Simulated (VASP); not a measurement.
# LiCl: single point with PBEsol

LiCl:

```
Li Cl
1.0
     0.00000    2.53311    2.53311
     2.53311    0.00000    2.53311
     2.53311    2.53311    0.00000
Li Cl
1 1
Direct
  0.00000 0.00000 0.00000
  0.50000 0.50000 0.50000
```

- Program: VASP 6.6.1
- Task: single point
- Functional: PBEsol
- Potentials or basis: VASP PAW PBE potentials, release 64 (Li_sv, Cl)
- Cutoff: 750 eV
- k mesh: 8 × 8 × 8
- Occupations: gaussian, width 0.02 eV
- Spin: no spin polarisation
- Dipole correction: no
- Further INCAR settings: ALGO = Normal; EDIFF = 1e-06; NBANDS = 12

```
Pressure               : -0.1 GPa
Band gap on the k mesh : 6.35 eV, direct
```

Levels at points of the mesh, in eV from the valence-band top:
```tsv
k point	band 1	band 2	band 3	band 4	band 5	band 6	band 7	band 8	band 9	band 10
(0.00, 0.00, 0.00)	-42.74	-13.53	0.00	0.00	0.00	6.35	11.84	11.84	11.84	14.63
(0.50, 0.00, 0.00)	-42.74	-12.90	-3.03	-0.28	-0.28	6.60	9.41	9.41	13.20	16.94
(0.50, 0.50, 0.00)	-42.74	-12.62	-3.14	-1.20	-1.20	7.84	8.03	12.59	14.27	14.27
```

Run time: 12 s on 1 thread of Intel(R) Xeon(R) Platinum 8259CL CPU @ 2.50GHz (Skylake/Cascade Lake), on a shared host, peak memory 0.17 GiB.

Caveat: the PAW data sets were made with another functional, which shifts forces and pressure a little. A k mesh can miss the band edges.
